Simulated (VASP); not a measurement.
Here is a VASP 6.6.1 calculation.

File INCAR:

```
  PREC = Accurate
  ENCUT = 600
  EDIFF = 1E-6
  ISMEAR = 0
  SIGMA = 0.1
  LREAL = F
  LASPH = T
  NELM = 120
  ALGO = Normal
  ISIF = 2
  LWAVE = F
  LCHARG = F
  GGA = PE
  NBANDS = 28
  GGA_COMPAT = F
```

KPOINTS

```
regular mesh
0
Gamma
  6 6 4
```

Contents of POSCAR:

```
InBiO2
1.0
    3.3685364473      0.0000000000      0.0000000000
   -1.6842682236      2.9172381369      0.0000000000
    0.0000000000      0.0000000000      6.9811713011
In Bi O
1 1 2
Direct
    0.0000000000      0.0000000000      0.0068089749
    0.3333333333      0.6666666667      0.4971789673
    0.3333333333      0.6666666667      0.1778989027
    0.6666666667      0.3333333333      0.8631141752
```

Potentials or basis: VASP PAW PBE potentials, release 64 (In_d, Bi_d, O).

Launch:

```sh
$ cat potpaw_PBE.64/In_d/POTCAR potpaw_PBE.64/Bi_d/POTCAR potpaw_PBE.64/O/POTCAR > POTCAR
$ mpirun -np 1 vasp_std > vasp.out
```

Q: What does it give for the band gap on the k mesh?

A: Zero (bands 20 and 21 overlap by 3.07 eV).

Q: Estimate the pressure.

A: 0.9 GPa.

Q: Predict the largest force.

A: 0.179 eV/Å.

Forces on the atoms (eV/Å):
```
In   0.000  0.000 -0.052
Bi   0.000  0.000  0.106
O    0.000  0.000  0.125
O    0.000  0.000 -0.179
```

Caveat: spin-orbit coupling is left out, which moves the levels of the heavy elements.

The PBE single point behind this (4 atoms in its input) needed 42 s (wall time) on one MPI rank of Intel Xeon (Emerald Rapids). The host was shared with other jobs.
